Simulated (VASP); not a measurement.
ZnSn2N: single point with PBE

ZnSn2N:

```
CELL_PARAMETERS angstrom
5.37934 0.00000 0.00000
-2.68967 4.65864 0.00000
0.00000 0.00000 3.57841
ATOMIC_POSITIONS crystal
Zn 0.00000 0.00000 0.50000
Sn 0.33333 0.66667 0.50000
Sn 0.66667 0.33333 0.50000
N 0.00000 0.00000 0.00000
```

The cell was generated, and may not be a known phase.

```
Program                : VASP 6.6.1
Task                   : single point
Functional             : PBE
Potentials or basis    : VASP PAW PBE potentials, release 64 (Zn, Sn_d, N)
Cutoff                 : 600 eV
k mesh                 : 5 × 5 × 4
Occupations            : gaussian, width 0.2 eV
Spin                   : no spin polarisation
Dipole correction      : no
Further INCAR settings : ALGO = Normal; EDIFF = 1e-06; NBANDS = 30
```

The pressure is 0.4 GPa and the band gap on the k mesh is zero (an odd number of electrons rules out a gap without spin polarisation).

Stress tensor (GPa, compression positive):
```
0.43 0.00 0.00
0.00 0.43 0.00
0.00 0.00 0.20
```

Levels at points of the mesh, in eV from the Fermi level:
```csv
k point,band 19,band 20,band 21,band 22,band 23,band 24,band 25,band 26,band 27,band 28
"(0.00, 0.00, 0.00)",-3.27,-2.82,-2.82,-1.69,-1.69,2.78,2.78,3.01,3.06,6.50
"(0.00, 0.00, 0.50)",-3.00,-2.85,-0.61,-0.61,-0.54,-0.54,0.66,0.83,0.83,5.21
```

It took 69 s on 1 thread of Intel Xeon 8481C (shared host), peak memory 0.27 GiB.

Caveat: the k points lie up to 0.44 Å⁻¹ apart, too coarse for converged energies and pressures of a metal; spin-orbit coupling is left out, which moves the levels of the heavy elements.
